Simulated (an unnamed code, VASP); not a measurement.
## One calculation of Zn2Ga2O3, two programs

The input INCAR:

```
ALGO = Normal
EDIFF = 1E-6
ENCUT = 520
GGA = PE
ISIF = 2
ISMEAR = 0
ISPIN = 2
LASPH = T
LCHARG = F
LORBIT = 11
LREAL = F
LWAVE = F
MAGMOM = 0 0 0 0 1 1 1
NBANDS = 47
NELM = 150
PREC = Accurate
SIGMA = 0.1
```

Contents of KPOINTS:

```
k-points
0
Gamma
  6 6 2
```

The input POSCAR:

```
Zn2Ga2O3
1.0
    3.0319722976      0.0000000000      0.0000000000
   -1.5159861488      2.6257650333      0.0000000000
    0.0000000000      0.0000000000     13.3072229523
Zn Ga O
2 2 3
Direct
    0.0000000000      0.0000000000      0.6380535480
    0.6666666667      0.3333333333      0.8071655014
    0.0000000000      0.0000000000      0.3198881480
    0.6666666667      0.3333333333      0.0881327932
    0.0000000000      0.0000000000      0.1826072916
    0.6666666667      0.3333333333      0.3716761651
    0.3333333333      0.6666666667      0.0274765527
```

Input for the unnamed code:

```yaml
crystal:
  lattice:
    - [3.0319722976, 0.0, 0.0]
    - [-1.5159861488, 2.6257650333, 0.0]
    - [0.0, 0.0, 13.3072229523]
  atoms:
    - { symbol: Zn, position: [0.0, 0.0, 0.638053548] }
    - { symbol: Zn, position: [0.6666666667, 0.3333333333, 0.8071655014] }
    - { symbol: Ga, position: [0.0, 0.0, 0.319888148] }
    - { symbol: Ga, position: [0.6666666667, 0.3333333333, 0.0881327932] }
    - { symbol: O, position: [0.0, 0.0, 0.1826072916], spin: 1.0 }
    - { symbol: O, position: [0.6666666667, 0.3333333333, 0.3716761651], spin: 1.0 }
    - { symbol: O, position: [0.3333333333, 0.6666666667, 0.0274765527], spin: 1.0 }
basis:
  ecutwfc: 420
kpoints:
  mp_grid: { grid: [6, 6, 2] }
hamiltonian:
  xc: pbe
scf:
  occupations: { method: gaussian, width: 0.1 }
  lower_state_search: "off"
output:
  forces: true
  stress: true
  eigenvalues: true
  populations: true
magnetization:
  spin_polarized: true
```

Alike in both runs: task single point; functional PBE; k mesh 6 × 6 × 2; occupations gaussian, width 0.1 eV; collinear spin.

|  | VASP | unnamed code |
| --- | --- | --- |
| version | VASP 6.6.1 | unnamed code |
| potentials or method | VASP PAW PBE potentials, release 64 (Zn, Ga_d, O) | scalar-relativistic, plane waves, PAW |
| plane-wave cutoff (eV) | 520 | 420 |
| valence electrons in the cell | 68 | 68 |

|  | VASP | unnamed code | unnamed code less VASP |
| --- | --- | --- | --- |
| gap on the k mesh at the Fermi level (eV) | none | none | - |
| pressure (GPa) | 1.1 | 0.7 | -0.39 |
| traceless stress, the component that is largest in VASP (GPa) | 0.63 | 0.76 | +0.130 |
| rms of the force components (eV/Å) | 0.100 | 0.093 | -0.0073 |
| net moment per atom (μB) | 0.02 | 0.02 | -0.001 |

Atom by atom the forces differ by 0.016 eV/Å (rms over components). A gap of «none» marks a metal or a gap that the smearing closes. With one functional, cell and mesh, what is left measures potentials, basis and numerics. The unnamed code's warnings: seeded moment not kept.

The k mesh is coarse, so the values compare programs but aren't converged.

How long it took:

|  | unnamed code | VASP |
| --- | --- | --- |
| wall time | 28 s | not given |
| run on | 1 thread | 1 core |
| processor | Intel Xeon at 2.7 GHz | Intel Xeon Platinum 8488C (Sapphire Rapids) |
| launch command | `dft run input.yaml --threads 1 --pin off --max-ram 2560MiB --backend cpu --events-out ev --progress --plain --runs-dir out` | `mpirun -np 1 vasp_std > vasp.out` |

Each run was timed once on a host shared with other jobs, which can slow it. A run may also have computed things that aren't shown. The unnamed code was a development build.
